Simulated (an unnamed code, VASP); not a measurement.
# Two plane-wave programs on I

```
I
1.0
     3.67151   -2.24107    0.00000
     3.67151    2.24107    0.00000
     0.00000    0.00000    9.65349
I
4
Cartesian
  3.6715 -1.4743 1.1816
  3.6715 -0.7668 6.0084
  3.6715 1.4743 8.4719
  3.6715 0.7668 3.6451
```

Alike in both runs: functional PBE; dispersion D3(BJ); k mesh 8 × 8 × 4; occupations gaussian, width 0.02 eV; no spin polarisation.

The unnamed code relaxed the structure, and its values are those at the end. VASP's run is a single point on that final structure, the one shown.

|  | VASP | unnamed code |
| --- | --- | --- |
| version | VASP 6.6.1 | unnamed code |
| potentials or method | VASP PAW PBE potentials, release 64 (I) | scalar-relativistic, plane waves, PAW |
| plane-wave cutoff (eV) | 520 | 420 |
| valence electrons in the cell | 28 | 68 |

```csv
,VASP,unnamed code,unnamed code less VASP
gap on the k mesh at the Fermi level (eV),0.84,0.84,-0.002
least direct gap on the mesh (eV),1.15,1.14,-0.008
pressure (GPa),0.0,0.0,+0.04
rms of the force components (eV/Å),0.008,0.001,-0.0069
```

VASP's potentials hold 28 valence electrons a cell and the unnamed code's 68, so a difference there can come from the potentials and not from the codes.

Spin-orbit coupling is off throughout.

How long it took:

|  | unnamed code | VASP |
| --- | --- | --- |
| wall time | 235 s | not given |
| run on | 1 thread | 1 core |
| processor | Intel Xeon Platinum 8259CL (Skylake/Cascade Lake) | Intel Xeon 8259CL |
| launch command | `dft run input.yaml --threads 1 --pin off --max-ram 2560MiB --backend cpu --events-out ev --progress --plain --runs-dir out` | `mpirun -np 1 vasp_std > vasp.out` |

Each run was timed once on a shared host, so it is rough. The unnamed code's time covers its whole relaxation, of 9 steps. The unnamed code was a development build. These times show the scale of the cost.
